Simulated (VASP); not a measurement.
# MoSeS in VASP: single point with PBEsol

Aim: the single point of MoSeS with PBEsol.

Everything below comes from runs of VASP 6.6.1. Logs are shortened: lines on timing, memory, paths and dates and some standing lists are left out, and cuts for length are marked.

### Step 1. The cell of the first run

The cell holds a slab with vacuum, 3 atoms: a = 3.245 Å, b = 3.245 Å, c = 25.980 Å, α = 90.00°, β = 90.00°, γ = 120.00°.

### Step 2. Single point, PBEsol

INCAR reads:

```
ALGO = Normal ; DIPOL = 0.5 0.5 0.357
EDIFF = 1E-6 ; ENCUT = 400
GGA = PS ; GGA_COMPAT = False
IDIPOL = 3 ; ISIF = 2
ISMEAR = 0 ; LASPH = True
LCHARG = True ; LDIPOL = True
LELF = True ; LREAL = False
LVACPOTAV = True ; LVHAR = True
LWAVE = False ; NBANDS = 20
NELM = 120 ; NELMDL = -8
PREC = Accurate ; SIGMA = 0.04
```

KPOINTS reads:

```
k-points
0
Gamma
  12 12 1
```

POSCAR reads:

```
MoSeS
1.0
    3.2446082002      0.0000000000      0.0000000000
   -1.6223041001      2.8099131267      0.0000000000
    0.0000000000      0.0000000000     25.9800000000
S Mo Se
1 1 1
Direct
    0.6666666667      0.3333333333      0.2961527239
    0.3333333333      0.6666666667      0.3546925174
    0.6666666667      0.3333333333      0.4195758956
```

Potentials or basis: VASP PAW PBE potentials, release 64 (S, Mo_sv, Se).

The run is started by

```console
$ cat potpaw_PBE.64/S/POTCAR potpaw_PBE.64/Mo_sv/POTCAR potpaw_PBE.64/Se/POTCAR > POTCAR
$ mpirun -np 1 vasp_std > vasp.out
```

OUTCAR:

```text
EDIFF = 1E-6
   ENCUT = 400
   GGA = PS
   ISIF = 2
   ISMEAR = 0
   LASPH = True
   LREAL = False
   NELM = 120
   NELMDL = -8
   PREC = Accurate

 ion  position               nearest neighbor table
   1  0.667  0.333  0.296-   2 2.41   2 2.41   2 2.41
   2  0.333  0.667  0.355-   1 2.41   1 2.41   1 2.41   3 2.52   3 2.52   3 2.52
   3  0.667  0.333  0.420-   2 2.52   2 2.52   2 2.52

  LATTYP: Found a hexagonal cell.
 ALAT       =     3.2446082002
 C/A-ratio  =     8.0071301054

  Lattice vectors:

 A1 = (   3.2446082002,   0.0000000000,   0.0000000000)
 A2 = (  -1.6223041001,   2.8099131267,   0.0000000000)
 A3 = (   0.0000000000,   0.0000000000,  25.9800000000)

Analysis of symmetry for initial positions (statically):
=====================================================================
 Subroutine PRICEL returns:
 Original cell was already a primitive cell.

 Routine SETGRP: Setting up the symmetry group for a
 hexagonal supercell.

 Subroutine GETGRP returns: Found  6 space group operations
 (whereof  6 operations were pure point group operations)
 out of a pool of 24 trial point group operations.

The static configuration has the point symmetry C_3v.

Analysis of symmetry for dynamics (positions and initial velocities):
=====================================================================
 Subroutine PRICEL returns:
 Original cell was already a primitive cell.

 Routine SETGRP: Setting up the symmetry group for a
 hexagonal supercell.

 Subroutine GETGRP returns: Found  6 space group operations
 (whereof  6 operations were pure point group operations)
 out of a pool of 24 trial point group operations.

The dynamic configuration has the point symmetry C_3v.

 Subroutine INISYM returns: Found  6 space group operations
 (whereof  6 operations are pure point group operations),
 and found     1 'primitive' translations

----------------------------------------------------------------------------------------

                                     Primitive cell

  volume of cell :     236.8614

  direct lattice vectors                    reciprocal lattice vectors
     3.244608200  0.000000000  0.000000000     0.308203622  0.177941444  0.000000000
    -1.622304100  2.809913127  0.000000000     0.000000000  0.355882889  0.000000000
     0.000000000  0.000000000 25.980000000     0.000000000  0.000000000  0.038491147

  length of vectors
     3.244608200  3.244608200 25.980000000     0.355882889  0.355882889  0.038491147

  position of ions in fractional coordinates (direct lattice)
     0.666666667  0.333333333  0.296152724
     0.333333333  0.666666667  0.354692517
     0.666666667  0.333333333  0.419575896

  ion indices of the primitive-cell ions
   primitive index   ion index
                 1           1
                 2           2
                 3           3

----------------------------------------------------------------------------------------

 KPOINTS: k-points

Automatic generation of k-mesh.
 Grid dimensions read from file:
 generate k-points for:   12   12    1

 Generating k-lattice:

  Cartesian coordinates                     Fractional coordinates (reciprocal lattice)
     0.025683635  0.014828454  0.000000000     0.083333333  0.000000000  0.000000000
     0.000000000  0.029656907  0.000000000     0.000000000  0.083333333  0.000000000
     0.000000000  0.000000000  0.038491147     0.000000000  0.000000000  1.000000000

  Length of vectors
     0.029656907  0.029656907  0.038491147

  Shift w.r.t. Gamma in fractional coordinates (k-lattice)
     0.000000000  0.000000000  0.000000000

 Subroutine IBZKPT returns following result:
 ===========================================

 Found     19 irreducible k-points:

 Following reciprocal coordinates:
            Coordinates               Weight
  0.000000  0.000000  0.000000      1.000000
  0.083333  0.000000  0.000000      6.000000
  0.166667 -0.000000  0.000000      6.000000
  0.250000 -0.000000  0.000000      6.000000
  0.333333 -0.000000  0.000000      6.000000
  0.416667 -0.000000  0.000000      6.000000
[... 11 lines left out ...]
  0.333333  0.250000  0.000000     12.000000
  0.333333  0.333333  0.000000      2.000000
   k-points           NKPTS =     19   k-points in BZ     NKDIM =     19   number of bands    NBANDS=     20
   number of dos      NEDOS =    301   number of ions     NIONS =      3
   total plane-waves  NPLWV = 103680
   dimension x,y,z NGX =    24 NGY =   24 NGZ =  180
   dimension x,y,z NGXF=    48 NGYF=   48 NGZF=  360
   ions per type =               1   1   1
   NGX,Y,Z   is equivalent  to a cutoff of  12.30, 12.30, 11.52 a.u.
   NGXF,Y,Z  is equivalent  to a cutoff of  24.59, 24.59, 23.04 a.u.
 SYSTEM =  unknown system
   PREC   = accura    normal or accurate (medium, high low for compatibility)
   ISTART =      0    job   : 0-new  1-cont  2-samecut
   ICHARG =      2    charge: 1-file 2-atom 10-const
   ISPIN  =      1    spin polarized calculation?
   LNONCOLLINEAR =      F non collinear calculations
   LSORBIT =      F    spin-orbit coupling
   LASPH  =      T    aspherical Exc in radial PAW
   ENCUT  =  400.0 eV  29.40 Ry    5.42 a.u.   5.29  5.29 42.37*2*pi/ulx,y,z
   NELM   =    120;   NELMIN=  2; NELMDL= -8     # of ELM steps
   EDIFF  = 0.1E-05   stopping-criterion for ELM
   LREAL  =      F    real-space projection
   EDIFFG = 0.1E-04   stopping-criterion for IOM
   NSW    =      0    number of steps for IOM
   IBRION =     -1    ionic relax: 0-MD 1-quasi-New 2-CG
   NFREE  =      0    steps in history (QN), initial steepest desc. (CG)
   ISIF   =      2    stress and relaxation
   ISYM   =      2    0-nonsym 1-usesym 2-fastsym
   POTIM  = 0.5000    time-step for ionic-motion
   TEBEG  =    0.0;   TEEND  =   0.0 temperature during run
   PSTRESS=    0.0 pullay stress
   NELECT =      26.0000    total number of electrons
   NUPDOWN=      -1.0000    fix difference up-down
   EMIN   =  10.00;   EMAX   =-10.00  energy-range for DOS
   EFERMI =   0.00;   METHOD = LEGACY
   ISMEAR =     0;   SIGMA  =   0.04  broadening in eV -4-tet -1-fermi 0-gaus
   EFERMI_NEDOS =   21; number of points for ismear=-14 and -15
   IALGO  =     38    algorithm
   IMIX   =      4    mixing-type and parameters
     AMIX     =   0.40;   BMIX     =  1.00
     AMIX_MAG =   1.60;   BMIX_MAG =  1.00
  volume/ion in A,a.u.               =      78.95       532.81
  Fermi-wavevector in a.u.,A,eV,Ry     =   0.783853  1.481267  8.359762  0.614425
  Thomas-Fermi vector in A             =   1.887866
   LORBIT       =      0    0 simple, 1 ext, 2 COOP (PROOUT), +10 PAW based schemes
   GGA     = PS    functional components
   LHFCALC =     F    Hartree Fock is set to
   AEXX    =    0.0000 exact exchange contribution
   IVDW    =     0    specifies the selected vdW correction
   LEPSILON=     F    determine dielectric tensor
   LRPA    =     F    only Hartree local field effects (RPA)
 non-spin polarized calculation
 Gauss-broadening in eV      SIGMA  =   0.04
  energy-cutoff  :      400.00
  volume of cell :      236.86
 maximum number of plane-waves:      4336
 NGX is ok and might be reduce to    24
   NGX = 11   NGY = 11   NGZ = 85

 dipolmoment           0.000000      0.000000      0.000015 electrons x Angstroem

 number of electron      26.0000003 magnetization

 dipolmoment           0.000000      0.000000     -0.034779 electrons x Angstroem

 Free energy of the ion-electron system (eV)
  ---------------------------------------------------
  ext. energy  EPLUGINS =         0.00000000
  ---------------------------------------------------
  free energy    TOTEN  =       -22.46614438 eV

  energy without entropy =      -22.46614438  energy(sigma->0) =      -22.46614438

 E-fermi :  -2.4548     XC(G=0):  -3.0133

 val. band max:       -2.7891143459   @ k =   0.0000   0.0000   0.0000
 cond. band min:      -1.2559459395   @ k =   0.3333   0.3333   0.0000
 fundamental gap:      1.5331684064
 Fermi energy:        -2.4548016543

 k-point     1 :       0.0000    0.0000    0.0000
  band No.  band energies     occupation
      1     -63.5177      2.00000
      2     -37.7066      2.00000
      3     -37.5109      2.00000
      4     -37.5109      2.00000
      5     -17.0494      2.00000
      6     -15.6878      2.00000
[... 12 lines left out ...]
     19       2.8065      0.00000
     20       2.9008      0.00000

 k-point     2 :       0.0833    0.0000    0.0000
  band No.  band energies     occupation
      1     -63.5157      2.00000
      2     -37.7022      2.00000
      3     -37.5325      2.00000
      4     -37.5159      2.00000
      5     -16.9506      2.00000
      6     -15.6402      2.00000
[... 12 lines left out ...]
     19       3.0074      0.00000
     20       3.0338      0.00000

 k-point     3 :       0.1667   -0.0000    0.0000
  band No.  band energies     occupation
      1     -63.5103      2.00000
      2     -37.6905      2.00000
      3     -37.5905      2.00000
      4     -37.5293      2.00000
      5     -16.6685      2.00000
      6     -15.5048      2.00000
[... 12 lines left out ...]
     19       3.4191      0.00000
     20       3.4290      0.00000

 k-point     4 :       0.2500   -0.0000    0.0000
  band No.  band energies     occupation
      1     -63.5029      2.00000
      2     -37.6745      2.00000
      3     -37.6684      2.00000
      4     -37.5474      2.00000
      5     -16.2475      2.00000
      6     -15.3055      2.00000
[... 314 lines left out ...]
 k-point    18 :       0.3333    0.2500    0.0000
  band No.  band energies     occupation
      1     -63.4853      2.00000
      2     -37.7689      2.00000
      3     -37.6729      2.00000
      4     -37.6364      2.00000
      5     -15.0272      2.00000
      6     -14.7086      2.00000
[... 12 lines left out ...]
     19       5.0618      0.00000
     20       6.2250      0.00000

 k-point    19 :       0.3333    0.3333    0.0000
  band No.  band energies     occupation
      1     -63.4843      2.00000
      2     -37.7462      2.00000
      3     -37.7085      2.00000
      4     -37.6342      2.00000
      5     -14.9507      2.00000
      6     -14.6635      2.00000
[... 12 lines left out ...]
     19       4.3680      0.00000
     20       6.6057      0.00000

------------------------ aborting loop because EDIFF is reached ----------------------------------------

  FORCE on cell =-STRESS in cart. coord.  units (eV):
  Direction    XX          YY          ZZ          XY          YZ          ZX
  --------------------------------------------------------------------------------------
  -------------------------------------------------------------------------------------
  Total       -1.2862435     -1.2862435     -0.4125396      0.0000000      0.0000000      0.0000000
  in kB       -8.7004051     -8.7004051     -2.7904994      0.0000000      0.0000000      0.0000000
  external PRESSURE =      -6.7304366 kB  Pullay stress =       0.0000000 kB

 VOLUME and BASIS-vectors are now :
 -----------------------------------------------------------------------------
  energy-cutoff  :      400.00
  volume of cell :      236.86
      direct lattice vectors                 reciprocal lattice vectors
     3.244608200  0.000000000  0.000000000     0.308203622  0.177941444  0.000000000
    -1.622304100  2.809913127  0.000000000     0.000000000  0.355882889  0.000000000
     0.000000000  0.000000000 25.980000000     0.000000000  0.000000000  0.038491147

 POSITION                                       TOTAL-FORCE (eV/Angst)
 -----------------------------------------------------------------------------------
      1.62230      0.93664      7.69405         0.000000     -0.000000      0.169514
     -0.00000      1.87328      9.21491        -0.000000      0.000000     -0.145072
      1.62230      0.93664     10.90058         0.000000     -0.000000     -0.024442
 -----------------------------------------------------------------------------------
    total drift:                                0.000000     -0.000000     -0.000603

  FREE ENERGIE OF THE ION-ELECTRON SYSTEM (eV)
  ---------------------------------------------------
  free  energy   TOTEN  =       -22.4661443804 eV

  energy  without entropy=      -22.4661443804  energy(sigma->0) =      -22.46614438

 vacuum level on the upper side and lower side of the slab         2.544         3.234
```

Run time: 2.7 min. Hardware: 1 thread of Intel Xeon 8481C, shared host; peak memory 0.31 GiB.

Results:

```yaml
Free_energy: -22.4661 eV
Largest_force: 0.170 eV/Å
Band_gap_on_the_k_mesh: 1.53 eV (least direct gap 1.57 eV)
```

Forces in eV/Å, atoms in the order of the input:
```
S    0.000  0.000  0.170
Mo   0.000  0.000 -0.145
Se   0.000  0.000 -0.024
```

Caveat: the PAW data sets were made with another functional, which shifts forces and pressure a little.
